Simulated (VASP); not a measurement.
Write the native input for VASP 6.6.1 that does the following.

- Task: single point
- Functional: PBE
- Potentials or basis: VASP PAW PBE potentials, release 64 (As, Ru_pv, Li_sv)
- Cutoff: 520 eV
- k mesh: 3 × 3 × 3
- Occupations: fermi-dirac, width 0.1 eV
- Spin: no spin polarisation
- Dipole correction: no
- Further INCAR settings: ALGO = Normal; EDIFF = 1e-07; NBANDS = 31

The structure of LiAsRu lies in POSCAR:

```
LiAsRu
1.0
    4.5764420000     -0.0783840000      0.2085860000
   -0.0726280000      4.4130580000     -0.1043250000
    0.0062120000      0.4433980000      4.7589350000
As Ru Li
2 2 2
Direct
    0.2095857915      0.1627093069      0.3773394649
    0.4091987358      0.6709556436      0.2577085671
    0.7825511570      0.4235471934      0.5969741855
    0.4978901791      0.8882766504      0.7489101113
    0.9229410809      0.4993900310      0.0836080503
    0.0155183183      0.0372661525      0.9301162734
```

The input as run:

INCAR

```
PREC = Accurate
ENCUT = 520
EDIFF = 1E-7
ISMEAR = -1
SIGMA = 0.1
LREAL = F
LASPH = T
NELM = 80
ALGO = Normal
ISIF = 2
LWAVE = F
LCHARG = F
GGA = PE
NBANDS = 31
```

KPOINTS

```
regular mesh
0
Gamma
  3 3 3
```

Potentials or basis: VASP PAW PBE potentials, release 64 (As, Ru_pv, Li_sv).

Run with:

```sh
$ cat potpaw_PBE.64/As/POTCAR potpaw_PBE.64/Ru_pv/POTCAR potpaw_PBE.64/Li_sv/POTCAR > POTCAR
$ mpirun -np 1 vasp_std > vasp.out
```

It gave:

The largest force is 2.418 eV/Å. The band gap on the k mesh is zero (bands 22 and 23 overlap by 0.41 eV).

Caveat: the k points lie up to 0.48 Å⁻¹ apart.

It took 44 s on 1 thread of Intel(R) Xeon(R) Platinum 8259CL CPU @ 2.50GHz (Skylake/Cascade Lake) (shared host), peak memory 0.22 GiB.
